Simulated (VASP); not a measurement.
# Si (Fd-3m) in VASP: elastic constants with PBEsol

Aim: the elastic constants of Si with PBEsol.

Everything below comes from runs of VASP 6.6.1. Logs are shortened: lines on timing, memory, paths and dates and some standing lists are left out, and cuts for length are marked.

**1. The cell of the first run**

It takes space group Fd-3m (No. 227, cubic). Conventional cell: a = 5.307 Å, b = 5.307 Å, c = 5.307 Å, α = 90.00°, β = 90.00°, γ = 90.00°. Within 3.0 Å of Si (site symmetry -43m) lie 4 Si at 2.30 Å.

**2. Elastic constants, PBEsol**

File INCAR:

```
SYSTEM = Si
ALGO = Normal
EDIFF = 1E-8
ENCUT = 600
GGA = PS
IBRION = 6
ISIF = 3
ISMEAR = 0
LASPH = .TRUE.
LCHARG = .FALSE.
LREAL = .FALSE.
LWAVE = .FALSE.
NELM = 100
NFREE = 2
NSW = 1
POTIM = 0.015
PREC = Accurate
SIGMA = 0.01
```

File KPOINTS:

```
k-points
0
G
  12 12 12
  0 0 0
```

File POSCAR:

```
Si
1.0
    0.0000000000      2.6532741778      2.6532741778
    2.6532741778      0.0000000000      2.6532741778
    2.6532741778      2.6532741778      0.0000000000
Si
2
Direct
    0.7500000000      0.7500000000      0.7500000000
    0.5000000000      0.5000000000      0.5000000000
```

Potentials or basis: VASP PAW PBE potentials, release 64 (Si).

The run is started by

```bash
$ cat potpaw_PBE.64/Si/POTCAR > POTCAR
$ mpirun -np 1 vasp_std > vasp.out
```

OUTCAR:

```text
SYSTEM = Si
   EDIFF = 1E-8
   ENCUT = 600
   GGA = PS
   IBRION = 6
   ISIF = 3
   ISMEAR = 0
   LASPH = .TRUE.
   LREAL = .FALSE.
   NELM = 100
   NFREE = 2
   NSW = 1
   POTIM = 0.015
   PREC = Accurate

 ion  position               nearest neighbor table
   1  0.750  0.750  0.750-   2 2.30   2 2.30   2 2.30   2 2.30
   2  0.500  0.500  0.500-   1 2.30   1 2.30   1 2.30   1 2.30

  LATTYP: Found a face centered cubic cell.
 ALAT       =     5.3065483556

  Lattice vectors:

 A1 = (   0.0000000000,   2.6532741778,   2.6532741778)
 A2 = (   2.6532741778,   0.0000000000,   2.6532741778)
 A3 = (   2.6532741778,   2.6532741778,   0.0000000000)

Analysis of symmetry for initial positions (statically):
=====================================================================
 Subroutine PRICEL returns:
 Original cell was already a primitive cell.

 Routine SETGRP: Setting up the symmetry group for a
 face centered cubic supercell.

 Subroutine GETGRP returns: Found 48 space group operations
 (whereof 24 operations were pure point group operations)
 out of a pool of 48 trial point group operations.

The static configuration has the point symmetry T_d .
 The point group associated with its full space group is O_h .

Analysis of symmetry for dynamics (positions and initial velocities):
=====================================================================
 Subroutine PRICEL returns:
 Original cell was already a primitive cell.

 Routine SETGRP: Setting up the symmetry group for a
 face centered cubic supercell.

 Subroutine GETGRP returns: Found 48 space group operations
 (whereof 24 operations were pure point group operations)
 out of a pool of 48 trial point group operations.

The dynamic configuration has the point symmetry T_d .
 The point group associated with its full space group is O_h .

 Subroutine INISYM returns: Found 48 space group operations
 (whereof 24 operations are pure point group operations),
 and found     1 'primitive' translations

----------------------------------------------------------------------------------------

                                     Primitive cell

  volume of cell :      37.3574

  direct lattice vectors                    reciprocal lattice vectors
     0.000000000  2.653274178  2.653274178    -0.188446412  0.188446412  0.188446412
     2.653274178  0.000000000  2.653274178     0.188446412 -0.188446412  0.188446412
     2.653274178  2.653274178  0.000000000     0.188446412  0.188446412 -0.188446412

  length of vectors
     3.752296327  3.752296327  3.752296327     0.326398761  0.326398761  0.326398761

  position of ions in fractional coordinates (direct lattice)
     0.750000000  0.750000000  0.750000000
     0.500000000  0.500000000  0.500000000

  ion indices of the primitive-cell ions
   primitive index   ion index
                 1           1
                 2           2

----------------------------------------------------------------------------------------

 KPOINTS: k-points

Automatic generation of k-mesh.
 Grid dimensions read from file:
 generate k-points for:   12   12   12

[... 110 lines left out ...]
  ---------------------------------------------------
  free energy    TOTEN  =       -11.42864020 eV

  energy without entropy =      -11.42864020  energy(sigma->0) =      -11.42864020

------------------------ aborting loop because EDIFF is reached ----------------------------------------

  FORCE on cell =-STRESS in cart. coord.  units (eV):
  Direction    XX          YY          ZZ          XY          YZ          ZX
  --------------------------------------------------------------------------------------
  -------------------------------------------------------------------------------------
  Total        1.8360809      1.8360809      1.8360809      0.0000000     -0.0000000      0.0000000
  in kB       78.7455491     78.7455491     78.7455491      0.0000000     -0.0000000      0.0000000
  external PRESSURE =      78.7455491 kB  Pullay stress =       0.0000000 kB
[... 89 lines left out ...]
  FREE ENERGIE OF THE ION-ELECTRON SYSTEM (eV)
  ---------------------------------------------------
  free  energy   TOTEN  =       -11.3961667626 eV

  energy  without entropy=      -11.3961667626  energy(sigma->0) =      -11.39616676

[... ionic steps 4 to 12 ...]

--------------------------------------- Ionic step       13  -------------------------------------------

 number of electron       8.0000000 magnetization

------------------------ aborting loop because EDIFF is reached ----------------------------------------
[... 67 lines left out ...]
--------------------------------------- Ionic step       15  -------------------------------------------

 number of electron       8.0000000 magnetization

 Free energy of the ion-electron system (eV)
  ---------------------------------------------------
  ext. energy  EPLUGINS =         0.00000000
  ---------------------------------------------------
  free energy    TOTEN  =       -11.42690873 eV

  energy without entropy =      -11.42690873  energy(sigma->0) =      -11.42690873

 E-fermi :   6.6348     XC(G=0):  -9.8220

 val. band max:        6.5895166953   @ k =   0.0000   0.0000   0.0000
 cond. band min:       6.8383275020   @ k =   0.0000   0.4167   0.4167
 fundamental gap:      0.2488108067
 Fermi energy:         6.6347807928

 k-point     1 :       0.0000    0.0000    0.0000
  band No.  band energies     occupation
      1      -5.9689      2.00000
      2       6.4413      2.00000
      3       6.5160      2.00000
      4       6.5895      2.00000
      5       9.0153      0.00000
      6       9.0564      0.00000
      7       9.0991      0.00000
      8      10.6493      0.00000
[... 243 lines left out ...]
 k-point    24 :      -0.4167    0.1667    0.0000
  band No.  band energies     occupation
      1      -3.1363      2.00000
      2      -0.6174      2.00000
      3       3.3519      2.00000
      4       4.8095      2.00000
      5       8.6300      0.00000
      6      10.6948      0.00000
      7      10.9203      0.00000
      8      14.6715      0.00000

 [... further k-points ...]

------------------------ aborting loop because EDIFF is reached ----------------------------------------

  FORCE on cell =-STRESS in cart. coord.  units (eV):
  Direction    XX          YY          ZZ          XY          YZ          ZX
  --------------------------------------------------------------------------------------
  -------------------------------------------------------------------------------------
  Total        1.8351518      1.8399930      1.8399930      0.0000000      0.1991043      0.0000000
  in kB       78.7057017     78.9133290     78.9133290      0.0000000      8.5391534      0.0000000
  external PRESSURE =      78.8441199 kB  Pullay stress =       0.0000000 kB
[... 17 lines left out ...]
  FREE ENERGIE OF THE ION-ELECTRON SYSTEM (eV)
  ---------------------------------------------------
  free  energy   TOTEN  =       -11.4269087262 eV

  energy  without entropy=      -11.4269087262  energy(sigma->0) =      -11.42690873

 INTERNAL STRAIN TENSORS FROM STRAINED CELLS
 ============================================

 INTERNAL STRAIN TENSOR FOR ION    1 for displacements in x,y,z  (eV/Angst):
          X           Y           Z          XY          YZ          ZX
  --------------------------------------------------------------------------------
  x     0.00000     0.00000    -0.00000    -0.00000   -13.28345    -0.00000
  y    -0.00000     0.00000    -0.00000     0.00000     0.00000   -13.28328
  z    -0.00000     0.00000     0.00000   -13.28348     0.00000     0.00000

 INTERNAL STRAIN TENSORS FROM DISPLACED ATOMS
 ============================================

 INTERNAL STRAIN TENSOR FOR ION    1 for displacements in x,y,z  (eV/Angst):
          X           Y           Z          XY          YZ          ZX
  --------------------------------------------------------------------------------
  x     0.00000     0.00000     0.00000     0.00000   -13.27407     0.00000
  y     0.00000     0.00000     0.00000     0.00000     0.00000   -13.27407
  z     0.00000     0.00000     0.00000   -13.27407     0.00000     0.00000

 INTERNAL STRAIN TENSOR FOR ION    2 for displacements in x,y,z  (eV/Angst):
          X           Y           Z          XY          YZ          ZX
  --------------------------------------------------------------------------------
  x    -0.00000     0.00000     0.00000     0.00000    13.27407     0.00000
  y     0.00000    -0.00000     0.00000     0.00000     0.00000    13.27407
  z     0.00000     0.00000    -0.00000    13.27407     0.00000     0.00000

 Eigenvectors and eigenvalues of the dynamical matrix
 ----------------------------------------------------

   1 f  =   16.366490 THz   102.833692 2PiTHz  545.927358 cm-1    67.686335 meV
             X         Y         Z           dx          dy          dz
      3.979911  3.979911  3.979911     0.000000   -0.707107    0.000000
      2.653274  2.653274  2.653274     0.000000    0.707107    0.000000
[... 21 lines left out ...]
   6 f  =    0.000000 THz     0.000000 2PiTHz    0.000000 cm-1     0.000000 meV
             X         Y         Z           dx          dy          dz
      3.979911  3.979911  3.979911     0.000000    0.000000    0.707107
      2.653274  2.653274  2.653274     0.000000    0.000000    0.707107

--------------------------------------------------------------------------------------------------------

 ELASTIC MODULI CONTR FROM IONIC RELAXATION (kBar)
 Direction    XX          YY          ZZ          XY          YZ          ZX
 --------------------------------------------------------------------------------
 XX          -0.0000      0.0000      0.0000      0.0000      0.0000      0.0000
 YY           0.0000     -0.0000      0.0000      0.0000      0.0000      0.0000
 ZZ           0.0000      0.0000     -0.0000      0.0000      0.0000      0.0000
 XY           0.0000      0.0000      0.0000   -491.0080      0.0000      0.0000
 YZ           0.0000      0.0000      0.0000      0.0000   -491.0080      0.0000
 ZX           0.0000      0.0000      0.0000      0.0000      0.0000   -491.0080
 --------------------------------------------------------------------------------

 TOTAL ELASTIC MODULI (kBar)
 Direction    XX          YY          ZZ          XY          YZ          ZX
 --------------------------------------------------------------------------------
 XX        1792.8613    867.5929    867.5929      0.0000      0.0000     -0.0000
 YY         867.5929   1792.8613    867.5929      0.0000      0.0000      0.0000
 ZZ         867.5929    867.5929   1792.8613      0.0000      0.0000      0.0000
 XY           0.0000      0.0000      0.0000    765.4550      0.0000      0.0000
 YZ           0.0000      0.0000      0.0000      0.0000    765.4550      0.0000
 ZX          -0.0000      0.0000      0.0000      0.0000      0.0000    765.4550
 --------------------------------------------------------------------------------
```

It took 18 min on 1 thread of Intel Xeon Platinum 8259CL at 2.50GHz (Skylake/Cascade Lake), shared host; peak memory 0.37 GiB.

What came out:

| Item | Value |
| --- | --- |
| Elastic constants C11, C12, C44 | 187, 95, 77 GPa |
| Voigt bulk modulus | 125 GPa |
| Highest phonon frequency at Γ | 546 cm⁻¹ |

Phonon frequencies in cm⁻¹ (negative: imaginary):
```
              q point        frequencies
(0.000, 0.000, 0.000)  0 0 0 546 546 546
```

Elastic tensor in Voigt notation (GPa, in the Cartesian axes of the cell as first typed):
```
187  95  95   0   0   0
 95 187  95   0   0   0
 95  95 187   0   0   0
  0   0   0  77   0   0
  0   0   0   0  77   0
  0   0   0   0   0  77
```

Clamped-ion elastic tensor (GPa):
```
187  95  95   0   0   0
 95 187  95   0   0   0
 95  95 187   0   0   0
  0   0   0 126   0   0
  0   0   0   0 126   0
  0   0   0   0   0 126
```

Pressure term: the cell is under a pressure of 7.9 GPa, the mean of the first three numbers on OUTCAR's first "in kB" line. With IBRION = 6, VASP's tables follow a convention in which the nine constants of the upper-left block (C11, C12, …, C33) lack the cell's pressure, while stability, moduli and sound speeds follow from the slopes of stress against strain, which include it. So 7.9 GPa was added to those nine, and the others, such as C44, are unchanged. That makes C11 187 GPa in place of 179, and the Voigt bulk modulus 125 GPa in place of 118. The table in the OUTCAR excerpt is as VASP printed it.

Caveat: the cell is under stress, which shifts elastic constants; the PAW data sets were made with another functional, which shifts forces and pressure a little.
